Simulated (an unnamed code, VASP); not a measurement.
Li3TaO4: VASP beside the unnamed code

File POSCAR:

```
Li3TaO4
1.0
   -2.0440878315      2.0440878315      4.2608225748
    2.0440878315     -2.0440878315      4.2608225748
    2.0440878315      2.0440878315     -4.2608225748
Li Ta O
3 1 4
Direct
    0.5000000000      0.5000000000      0.0000000000
    0.2500000000      0.7500000000      0.5000000000
    0.7500000000      0.2500000000      0.5000000000
    0.0000000000      0.0000000000      0.0000000000
    0.0000000000      0.5000000000      0.5000000000
    0.7750183297      0.7750183297      0.0000000000
    0.5000000000      0.0000000000      0.5000000000
    0.2249816703      0.2249816703      0.0000000000
```

INCAR.step1

```
SYSTEM = Li3TaO4
PREC = Accurate
ENCUT = 520
ISMEAR = 0
SIGMA = 0.05
LREAL = .False.
LASPH = .True.
NELM = 80
NBANDS = 32
GGA = PE
ALGO = Normal
EDIFF = 1E-4
LWAVE = .True.
LCHARG = .False.
```

Contents of INCAR.step2:

```
SYSTEM = Li3TaO4
PREC = Accurate
ENCUT = 520
EDIFF = 1E-6
ISMEAR = 0
SIGMA = 0.05
LREAL = .False.
LASPH = .True.
NELM = 80
ALGO = Normal
ISIF = 2
LWAVE = .False.
LCHARG = .True.
METAGGA = R2SCAN
LMIXTAU = .True.
LELF = .True.
LVHAR = .True.
NBANDS = 32
ISTART = 1
```

The input KPOINTS:

```
Automatic mesh
0
Gamma
  10 10 10
  0 0 0
```

Input for the unnamed code:

```yaml
crystal:
  lattice:
    - [-2.0440878254, 2.0440878254, 4.2608224536]
    - [2.0440878254, -2.0440878254, 4.2608224536]
    - [2.0440878254, 2.0440878254, -4.2608224536]
  atoms:
    - { symbol: Li, position: [0.5, 0.5, 0.0] }
    - { symbol: Li, position: [0.25, 0.75, 0.5] }
    - { symbol: Li, position: [0.75, 0.25, 0.5] }
    - { symbol: Ta, position: [0.0, 0.0, 0.0] }
    - { symbol: O, position: [0.0, 0.5, 0.5] }
    - { symbol: O, position: [0.7750183235, 0.7750183235, 0.0] }
    - { symbol: O, position: [0.5, 0.0, 0.5] }
    - { symbol: O, position: [0.2249816765, 0.2249816765, 0.0] }
basis:
  ecutwfc: 500
kpoints:
  mp_grid: { grid: [10, 10, 10] }
hamiltonian:
  xc: r2scan
scf:
  occupations: { method: gaussian, width: 0.05 }
output:
  forces: true
  stress: true
  eigenvalues: true
  write_density: true
  write_potential: true
  elf: true
  volumetric_format: npy
```

Alike in both runs: task single point; functional r2SCAN; k mesh 10 × 10 × 10; occupations gaussian, width 0.05 eV; no spin polarisation.

|  | VASP | unnamed code |
| --- | --- | --- |
| version | VASP 6.6.1 | unnamed code |
| potentials or method | VASP PAW PBE potentials, release 64 (Li_sv, Ta_pv, O) | scalar-relativistic, plane waves, PAW |
| plane-wave cutoff (eV) | 520 | 500 |
| valence electrons in the cell | 44 | 46 |

```csv
,VASP,unnamed code,unnamed code less VASP
gap on the k mesh at the Fermi level (eV),2.06,2.09,+0.029
least direct gap on the mesh (eV),2.14,2.17,+0.032
rms of the force components (eV/Å),0.053,0.000,-0.0530
```

VASP's potentials were made for PBE, not for r2SCAN. Atom by atom the forces differ by 0.053 eV/Å (rms over components). With one functional, cell and mesh, what is left measures potentials, basis and numerics. VASP's potentials hold 44 valence electrons a cell and the unnamed code's 46, so a difference there can come from the potentials and not from the codes.

Spin-orbit coupling is off throughout. Noted on VASP's run: the cutoff is under 1.25 times that of the potentials, so the pressure is a little rough.

How long it took:

- unnamed code: 17 s of wall time on 2 threads of an Arm Neoverse V2, started by `dft run input.yaml --threads 2 --pin off --max-ram 5120MiB --backend cpu --events-out ev --progress --plain --runs-dir out`.

Each time is that of a single run on a host shared with other jobs, which can slow it. A time includes anything else that the run computed. The unnamed code was a development build. These times show the scale of the cost.
